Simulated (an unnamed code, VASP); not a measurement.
## BN in VASP and in the unnamed code

```xyz
2
Lattice="2.3970 0.0000 0.0000 -1.1985 2.0759 0.0000 0.0000 0.0000 28.0000" Properties=species:S:1:pos:R:3 pbc="T T T"
B     0.0000    1.3839   14.2855
N     1.1985    0.6920   13.7145
```

Alike in both runs: task single point; functional LDA; k mesh 12 × 12 × 1; occupations gaussian, width 0.02 eV; no spin polarisation.

|  | VASP | unnamed code |
| --- | --- | --- |
| version | VASP 6.6.1 | unnamed code |
| potentials or method | VASP PAW LDA potentials, release 64 (B, N), cutoff 520 eV | scalar-relativistic, plane waves, PAW |
| valence electrons in the cell | 8 | 8 |

VASP gave:

```
gap on the k mesh at the Fermi level (eV) : 0.56
least direct gap on the mesh (eV)         : 0.56
rms of the force components (eV/Å)        : 4.973
```

Task: Which values does the unnamed code return?

Result: gap on the k mesh at the Fermi level (eV): 0.56; least direct gap on the mesh (eV): 0.56; rms of the force components (eV/Å): 4.997.

LDA's correlation is that of Perdew and Zunger in VASP and of Perdew and Wang (1992) in the unnamed code. Atom by atom the forces differ by 0.024 eV/Å (rms over components).

Time and hardware:

- unnamed code: 1.9 s of wall time on 1 thread of an Intel Xeon 6975P-C (Granite Rapids), started by `dft run input.yaml --threads 1 --pin off --max-ram 3072MiB --backend cpu --events-out ev --progress --plain --runs-dir out`.

Each run was timed once on a shared host, so it is rough. A time includes anything else that the run computed. The unnamed code was a development build.
